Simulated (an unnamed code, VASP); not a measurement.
ZrB in VASP and in the unnamed code

```
CELL_PARAMETERS angstrom
0.00000 2.32500 2.32500
2.32500 0.00000 2.32500
2.32500 2.32500 0.00000
ATOMIC_POSITIONS crystal
Zr 0.00000 0.00000 0.00000
B 0.50000 0.50000 0.50000
```

Alike in both runs: task relaxation of cell and atoms; functional RPBE; k mesh 10 × 10 × 10; occupations fermi-dirac, width 0.05 eV; no spin polarisation.

|  | VASP | unnamed code |
| --- | --- | --- |
| version | VASP 6.6.1 | unnamed code |
| potentials or method | VASP PAW PBE potentials, release 64 (Zr_sv, B) | unnamed-code PAW |
| plane-wave cutoff (eV) | 600 | 420 |
| valence electrons in the cell | 15 | 15 |

|  | VASP | unnamed code | unnamed code less VASP |
| --- | --- | --- | --- |
| gap on the k mesh at the Fermi level, each at its own relaxed structure (eV) | none | none | - |
| relaxed volume (Å³/atom) | 15.00 | 14.99 | -0.003 |
| relaxed cell length with the largest relative difference (Å) | 3.487 | 3.487 | -0.0003 |

VASP's potentials were made for PBE, not for RPBE. A gap of «none» marks a metal or a gap that the smearing closes.

Noted on VASP's run: the volume moved by over 15 %. Noted on the unnamed code's run: the volume moved by over 15 %; the plane-wave basis is chosen anew once the cell has moved, so the energies of steps on either side of that aren't comparable.

Time and hardware:

- unnamed code: 6.2 s of wall time on 2 threads of an Intel Xeon Platinum 8259CL (Skylake/Cascade Lake), started by `dft run input.yaml --threads 2 --pin off --max-ram 5632MiB --backend cpu --events-out ev --progress --plain --runs-dir out`.

Each time is that of a single run on a shared host, so it is rough. The unnamed code's time covers its whole relaxation, of 7 steps. The unnamed code was a development build. These times show the scale of the cost.
